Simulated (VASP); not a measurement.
# NaOs2 (P-3m1) in VASP: a series of runs, part 3 of 3

VASP 6.6.1. Earlier steps stand in the parts before.

## (4) Relaxation of cell and atoms, PBE

This run uses another cell than the first one, of 21.93 Å³/atom.

Input file INCAR:

```
PREC = Accurate
ENCUT = 600
EDIFF = 1E-7
ISMEAR = 0
SIGMA = 0.1
LREAL = False
LASPH = True
NELM = 120
ALGO = Normal
ISIF = 3
LWAVE = False
LCHARG = False
GGA = PE
IBRION = 2
NSW = 90
EDIFFG = -0.04
GGA_COMPAT = False
NELMIN = 4
```

Input file KPOINTS:

```
Automatic mesh
0
Gamma
  6 6 4
```

Input file POSCAR:

```
NaOs2
1.0
    3.2297716400      0.0000000000      0.0000000000
   -1.6148858200      2.7970642900      0.0000000000
    0.0000000000      0.0000000000      7.2813248700
Na Os
1 2
Direct
    0.0000000000      0.0000000000      0.5000000000
    0.3333333300      0.6666666700      0.8636136000
    0.6666666700      0.3333333300      0.1363864000
```

Potentials or basis: VASP PAW PBE potentials, release 64 (Na_pv, Os).

Run with:

```bash
$ cat potpaw_PBE.64/Na_pv/POTCAR potpaw_PBE.64/Os/POTCAR > POTCAR
$ mpirun -np 1 vasp_std > vasp.out
```

OUTCAR:

```text
PREC = Accurate
   ENCUT = 600
   EDIFF = 1E-7
   ISMEAR = 0
   LREAL = False
   LASPH = True
   NELM = 120
   ISIF = 3
   GGA = PE
   IBRION = 2
   NSW = 90
   EDIFFG = -0.04
   NELMIN = 4

 ion  position               nearest neighbor table
   1  0.000  0.000  0.500-
   2  0.333  0.667  0.864-   3 2.72   3 2.72   3 2.72
   3  0.667  0.333  0.136-   2 2.72   2 2.72   2 2.72

  LATTYP: Found a hexagonal cell.
 ALAT       =     3.2297716400
 C/A-ratio  =     2.2544395337

  Lattice vectors:

 A1 = (   3.2297716400,   0.0000000000,   0.0000000000)
 A2 = (  -1.6148858200,   2.7970642900,   0.0000000000)
 A3 = (   0.0000000000,   0.0000000000,   7.2813248700)

Analysis of symmetry for initial positions (statically):
=====================================================================
 Subroutine PRICEL returns:
 Original cell was already a primitive cell.

 Routine SETGRP: Setting up the symmetry group for a
 hexagonal supercell.

 Subroutine GETGRP returns: Found 12 space group operations
 (whereof 12 operations were pure point group operations)
 out of a pool of 24 trial point group operations.

The static configuration has the point symmetry D_3d.

Analysis of symmetry for dynamics (positions and initial velocities):
=====================================================================
 Subroutine PRICEL returns:
 Original cell was already a primitive cell.

 Routine SETGRP: Setting up the symmetry group for a
 hexagonal supercell.

 Subroutine GETGRP returns: Found 12 space group operations
 (whereof 12 operations were pure point group operations)
 out of a pool of 24 trial point group operations.

The dynamic configuration has the point symmetry D_3d.

 Subroutine INISYM returns: Found 12 space group operations
 (whereof 12 operations are pure point group operations),
 and found     1 'primitive' translations

----------------------------------------------------------------------------------------

                                     Primitive cell

  volume of cell :      65.7786

  direct lattice vectors                    reciprocal lattice vectors
     3.229771640  0.000000000  0.000000000     0.309619413  0.178758851  0.000000000
    -1.614885820  2.797064290  0.000000000     0.000000000  0.357517703  0.000000000
     0.000000000  0.000000000  7.281324870     0.000000000  0.000000000  0.137337644

  length of vectors
     3.229771640  3.229771641  7.281324870     0.357517703  0.357517703  0.137337644

  position of ions in fractional coordinates (direct lattice)
     0.000000000  0.000000000  0.500000000
     0.333333330  0.666666670  0.863613600
     0.666666670  0.333333330  0.136386400

  ion indices of the primitive-cell ions
   primitive index   ion index
                 1           1
                 2           2
                 3           3

----------------------------------------------------------------------------------------

 KPOINTS: Automatic mesh

Automatic generation of k-mesh.
 Grid dimensions read from file:
 generate k-points for:    6    6    4

 Generating k-lattice:

  Cartesian coordinates                     Fractional coordinates (reciprocal lattice)
     0.051603236  0.029793142  0.000000000     0.166666667  0.000000000  0.000000000
     0.000000000  0.059586284  0.000000000     0.000000000  0.166666667  0.000000000
     0.000000000  0.000000000  0.034334411     0.000000000  0.000000000  0.250000000

  Length of vectors
     0.059586284  0.059586284  0.034334411

  Shift w.r.t. Gamma in fractional coordinates (k-lattice)
     0.000000000  0.000000000  0.000000000

 Subroutine IBZKPT returns following result:
 ===========================================

 Found     24 irreducible k-points:

 Following reciprocal coordinates:
            Coordinates               Weight
  0.000000  0.000000  0.000000      1.000000
  0.166667 -0.000000  0.000000      6.000000
  0.333333 -0.000000  0.000000      6.000000
  0.500000 -0.000000  0.000000      3.000000
  0.166667  0.166667  0.000000      6.000000
  0.333333  0.166667  0.000000     12.000000
[... 16 lines left out ...]
  0.333333  0.166667  0.500000     12.000000
  0.333333  0.333333  0.500000      2.000000
   k-points           NKPTS =     24   k-points in BZ     NKDIM =     24   number of bands    NBANDS=     15
   number of dos      NEDOS =    301   number of ions     NIONS =      3
   total plane-waves  NPLWV =  47040
   dimension x,y,z NGX =    28 NGY =   28 NGZ =   60
   dimension x,y,z NGXF=    56 NGYF=   56 NGZF=  120
   ions per type =               1   2
   NGX,Y,Z   is equivalent  to a cutoff of  14.41, 14.41, 13.70 a.u.
   NGXF,Y,Z  is equivalent  to a cutoff of  28.82, 28.82, 27.40 a.u.
 SYSTEM =  unknown system
   PREC   = accura    normal or accurate (medium, high low for compatibility)
   ISTART =      0    job   : 0-new  1-cont  2-samecut
   ICHARG =      2    charge: 1-file 2-atom 10-const
   ISPIN  =      1    spin polarized calculation?
   LNONCOLLINEAR =      F non collinear calculations
   LSORBIT =      F    spin-orbit coupling
   LASPH  =      T    aspherical Exc in radial PAW
   ENCUT  =  600.0 eV  44.10 Ry    6.64 a.u.   6.45  6.45 14.54*2*pi/ulx,y,z
   NELM   =    120;   NELMIN=  4; NELMDL= -5     # of ELM steps
   EDIFF  = 0.1E-06   stopping-criterion for ELM
   LREAL  =      F    real-space projection
   EDIFFG = -.4E-01   stopping-criterion for IOM
   NSW    =     90    number of steps for IOM
   IBRION =      2    ionic relax: 0-MD 1-quasi-New 2-CG
   NFREE  =      1    steps in history (QN), initial steepest desc. (CG)
   ISIF   =      3    stress and relaxation
   ISYM   =      2    0-nonsym 1-usesym 2-fastsym
   POTIM  = 0.5000    time-step for ionic-motion
   TEBEG  =    0.0;   TEEND  =   0.0 temperature during run
   PSTRESS=    0.0 pullay stress
   NELECT =      23.0000    total number of electrons
   NUPDOWN=      -1.0000    fix difference up-down
   EMIN   =  10.00;   EMAX   =-10.00  energy-range for DOS
   EFERMI =   0.00;   METHOD = LEGACY
   ISMEAR =     0;   SIGMA  =   0.10  broadening in eV -4-tet -1-fermi 0-gaus
   EFERMI_NEDOS =   21; number of points for ismear=-14 and -15
   IALGO  =     38    algorithm
   IMIX   =      4    mixing-type and parameters
     AMIX     =   0.40;   BMIX     =  1.00
     AMIX_MAG =   1.60;   BMIX_MAG =  1.00
  volume/ion in A,a.u.               =      21.93       147.97
  Fermi-wavevector in a.u.,A,eV,Ry     =   1.153336  2.179489 18.098254  1.330184
  Thomas-Fermi vector in A             =   2.289981
   LORBIT       =      0    0 simple, 1 ext, 2 COOP (PROOUT), +10 PAW based schemes
   GGA     = PE    functional components
   LHFCALC =     F    Hartree Fock is set to
   AEXX    =    0.0000 exact exchange contribution
   IVDW    =     0    specifies the selected vdW correction
   LEPSILON=     F    determine dielectric tensor
   LRPA    =     F    only Hartree local field effects (RPA)
 conjugate gradient relaxation of ions
 non-spin polarized calculation
 Gauss-broadening in eV      SIGMA  =   0.10
  energy-cutoff  :      600.00
  volume of cell :       65.78
 maximum number of plane-waves:      2237
 NGX is ok and might be reduce to    28

--------------------------------------- Ionic step        1  -------------------------------------------

 number of electron      23.0000005 magnetization

 Free energy of the ion-electron system (eV)
  ---------------------------------------------------
  ext. energy  EPLUGINS =         0.00000000
  ---------------------------------------------------
  free energy    TOTEN  =       -19.51389242 eV

  energy without entropy =      -19.47764463  energy(sigma->0) =      -19.49576852

 E-fermi :   3.2484     XC(G=0): -10.2763

 val. band max:        3.2405559257   @ k =   0.3333   0.1667   0.0000
 cond. band min:       3.2499502113   @ k =   0.0000   0.3333   0.2500
 fundamental gap:      0.0093942857
 Fermi energy:         3.2483716501

 k-point     1 :       0.0000    0.0000    0.0000
  band No.  band energies     occupation
      1     -20.4966      2.00000
      2     -20.4966      2.00000
      3     -20.4687      2.00000
      4      -3.8744      2.00000
      5      -1.5152      2.00000
      6       0.8959      2.00000
      7       0.8959      2.00000
      8       1.0318      2.00000
      9       1.0963      2.00000
     10       1.0963      2.00000
     11       1.6853      2.00000
     12       3.1631      1.77194
     13       3.1631      1.77194
     14       3.3655      0.09751
[... 517 lines left out ...]
  FREE ENERGIE OF THE ION-ELECTRON SYSTEM (eV)
  ---------------------------------------------------
  free  energy   TOTEN  =       -20.7793449392 eV

  energy  without entropy=      -20.7431508804  energy(sigma->0) =      -20.76124791

[... ionic steps 4 to 13 ...]

--------------------------------------- Ionic step       14  -------------------------------------------

 number of electron      22.9999995 magnetization

------------------------ aborting loop because EDIFF is reached ----------------------------------------
[... 69 lines left out ...]
--------------------------------------- Ionic step       16  -------------------------------------------

 number of electron      22.9999996 magnetization

 Free energy of the ion-electron system (eV)
  ---------------------------------------------------
  ext. energy  EPLUGINS =         0.00000000
  ---------------------------------------------------
  free energy    TOTEN  =       -22.02920409 eV

  energy without entropy =      -22.00972069  energy(sigma->0) =      -22.01946239

 E-fermi :   6.0078     XC(G=0): -11.5939

 val. band max:        5.9437510541   @ k =   0.3333   0.1667   0.2500
 cond. band min:       6.0086744407   @ k =   0.0000   0.3333   0.2500
 fundamental gap:      0.0649233867
 Fermi energy:         6.0078187390

 k-point     1 :       0.0000    0.0000    0.0000
  band No.  band energies     occupation
      1     -18.6010      2.00000
      2     -18.5499      2.00000
      3     -18.5499      2.00000
      4      -3.4106      2.00000
      5      -1.3864      2.00000
      6       2.1578      2.00000
      7       3.1143      2.00000
      8       3.1265      2.00000
      9       3.1265      2.00000
     10       3.3552      2.00000
     11       3.3552      2.00000
     12       4.2729      2.00000
     13       5.8683      1.95144
     14       5.8683      1.95144
[... 443 lines left out ...]
  FREE ENERGIE OF THE ION-ELECTRON SYSTEM (eV)
  ---------------------------------------------------
  free  energy   TOTEN  =       -22.0292040893 eV

  energy  without entropy=      -22.0097206935  energy(sigma->0) =      -22.01946239

 reached required accuracy - stopping structural energy minimisation
```

OSZICAR:

```text
N       E                     dE             d eps       ncg     rms          rms(c)
DAV:   1     0.158376317032E+03    0.15838E+03   -0.11740E+04   720   0.169E+03
DAV:   2    -0.448313474752E+01   -0.16286E+03   -0.15826E+03   783   0.440E+02
DAV:   3    -0.205090499142E+02   -0.16026E+02   -0.15440E+02  1039   0.112E+02
DAV:   4    -0.210690193749E+02   -0.55997E+00   -0.55301E+00   852   0.217E+01
[... 169 lines left out ...]
DAV:   2    -0.220292328343E+02    0.18220E-03   -0.75976E-04   888   0.249E-01    0.341E-02
DAV:   3    -0.220292091224E+02    0.23712E-04   -0.73533E-05   843   0.904E-02    0.185E-02
DAV:   4    -0.220292050859E+02    0.40364E-05   -0.84743E-06  1078   0.326E-02    0.120E-02
DAV:   5    -0.220292041460E+02    0.93990E-06   -0.18512E-06   926   0.963E-03    0.965E-04
DAV:   6    -0.220292040893E+02    0.56724E-07   -0.30556E-07   648   0.450E-03
  16 F= -.22029204E+02 E0= -.22019462E+02  d E =-.230286E-02
```

Run time: 5.9 min. Hardware: 1 thread of Intel Xeon 8481C, shared host; peak memory 0.24 GiB.

What came out:

* Free energy: -22.0292 eV
* Relaxed volume: 16.62 Å³/atom
* Relaxed cell: a = 2.757 Å, b = 2.757 Å, c = 7.575 Å, α = 90.00°, β = 90.00°, γ = 120.00°
* Space group after relaxing (to 0.1 Å): P-3m1 (No. 164)
* Pressure after relaxing: 0.2 GPa
* Largest force after relaxing: 0.017 eV/Å
* Band gap on the k mesh: zero (an odd number of electrons rules out a gap without spin polarisation)

Forces in eV/Å, atoms in the order of the input:
```
Na   0.000  0.000  0.000
Os   0.000  0.000 -0.017
Os   0.000  0.000  0.017
```

Final structure:
```xyz
3
Lattice="2.7572 0.0000 0.0000 -1.3786 2.3878 0.0000 0.0000 0.0000 7.5747" Properties=species:S:1:pos:R:3 pbc="T T T"
Na    0.0000    0.0000    3.7873
Os    0.0000    1.5919    6.5485
Os    1.3786    0.7959    1.0261
```

Caveat: the k points lie up to 0.44 Å⁻¹ apart in the final cell, too coarse for converged energies and pressures of a metal; the volume moved by over 15 % at a fixed basis, so the end points are rough; spin-orbit coupling is left out, which moves the levels of the heavy elements.

## (5) Summary

| task | spin | cell | k mesh | gap on the mesh (eV) | pressure (GPa) | largest force (eV/Å) |
| --- | --- | --- | --- | --- | --- | --- |
| single point | collinear | a = 2.757, b = 2.757, c = 7.586 Å, angles 90.0, 90.0, 120.0°, 3 atoms, atomic positions A | 6 × 6 × 2 | none | -0.1 | 0.10 |
| single point | off | a = 2.757, b = 2.757, c = 7.586 Å, angles 90.0, 90.0, 120.0°, 3 atoms, atomic positions A | 6 × 6 × 4 | none | -0.1 | 0.01 |
| relaxation of cell and atoms | off | relaxed from a = 3.230, b = 3.230, c = 7.281 Å, angles 90.0, 90.0, 120.0°, 3 atoms, atomic positions B | 6 × 6 × 4 | none | 0.2 | 0.02 |

Alike in all rows: level PBE; potentials or basis VASP PAW PBE potentials, release 64 (Na_pv, Os); cutoff (eV) 600; smearing gaussian 0.1 eV.

Caveats: all runs use coarse meshes; spin-orbit coupling is left out, which moves the levels of the heavy elements; the volume moved by over 15 % at a fixed basis, so the end points are rough (at least some runs).

Absolute energies hang on the potentials; compare differences alone.

The gap in the log of VASP goes by the Fermi energy; the results here count the filled bands.